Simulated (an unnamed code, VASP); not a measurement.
# Two plane-wave programs on Hf

Contents of INCAR:

```
SYSTEM = Hf
ALGO     = Normal         ! electronic algorithm
EDIFF    = 1E-6           ! SCF threshold, eV
ENCUT    = 500            ! plane-wave cutoff, eV
GGA      = PS             ! functional
GGA_COMPAT= .FALSE.      
ISIF     = 2              ! what is computed and relaxed
ISMEAR   = 0              ! smearing method
LASPH    = .TRUE.         ! aspherical terms in the spheres
LCHARG   = .FALSE.        ! write CHGCAR
LREAL    = .FALSE.        ! projectors in reciprocal space
LWAVE    = .FALSE.        ! write WAVECAR
NBANDS   = 22             ! bands
NELM     = 120            ! most SCF steps
PREC     = Accurate       ! precision mode
SIGMA    = 0.1            ! smearing width, eV
```

Contents of KPOINTS:

```
k-points
0
G
  3 3 6
  0 0 0
```

Contents of POSCAR:

```
Hf
1.0
    4.9192924111      0.0000000000      0.0000000000
   -2.4596462055      4.2602321967      0.0000000000
    0.0000000000      0.0000000000      3.0609753721
Hf
3
Direct
    0.6666666667      0.3333333333      0.5000000000
    0.3333333333      0.6666666667      0.5000000000
    0.0000000000      0.0000000000      0.0000000000
```

Input for the unnamed code:

```yaml
crystal:
  lattice:
    - [4.9192924111, 0.0, 0.0]
    - [-2.4596462055, 4.2602321967, 0.0]
    - [0.0, 0.0, 3.0609753721]
  atoms:
    - { symbol: Hf, position: [0.6666666667, 0.3333333333, 0.5] }
    - { symbol: Hf, position: [0.3333333333, 0.6666666667, 0.5] }
    - { symbol: Hf, position: [0.0, 0.0, 0.0] }
basis:
  ecutwfc: 420
kpoints:
  mp_grid: { grid: [3, 3, 6] }
hamiltonian:
  xc: pbesol
  pseudopotentials: { kind: paw, paw: { folder: soft_1 } }
scf:
  occupations: { method: gaussian, width: 0.1 }
output:
  forces: true
  stress: true
  eigenvalues: true
```

Alike in both runs: task single point; functional PBEsol; k mesh 3 × 3 × 6; occupations gaussian, width 0.1 eV; no spin polarisation.

```csv
,VASP,unnamed code
version,VASP 6.6.1,unnamed code
potentials or method,"VASP PAW PBE potentials, release 64 (Hf_pv)","scalar-relativistic, plane waves, PAW"
plane-wave cutoff (eV),500,420
valence electrons in the cell,30,78
```

```tsv
	VASP	unnamed code	unnamed code less VASP
gap on the k mesh at the Fermi level (eV)	none	none	-
pressure (GPa)	-0.7	-0.3	+0.40
traceless stress, the component that is largest in VASP (GPa)	0.55	0.49	-0.058
```

VASP's potentials were made for PBE, not for PBEsol, and the unnamed code warns of the same on its side. A gap of «none» marks a metal or a gap that the smearing closes. VASP's potentials hold 30 valence electrons a cell and the unnamed code's 78, so a difference there can come from the potentials and not from the codes.

The k mesh is coarse, so the values compare programs but aren't converged. Neither program's run includes spin-orbit coupling.

How long it took:

|  | unnamed code | VASP |
| --- | --- | --- |
| wall time | 2.1 s | not given |
| run on | 2 threads | 1 core |
| processor | Intel Xeon at 2.3 GHz | Intel Xeon 8259CL |
| launch command | `dft run input.yaml --threads 2 --pin off --max-ram 6144MiB --backend cpu --events-out ev --progress --plain --runs-dir out` | `mpirun -np 1 vasp_std > vasp.out` |

Each run was timed once on a host shared with other jobs, which can slow it. A time includes anything else that the run computed. The unnamed code was a development build.
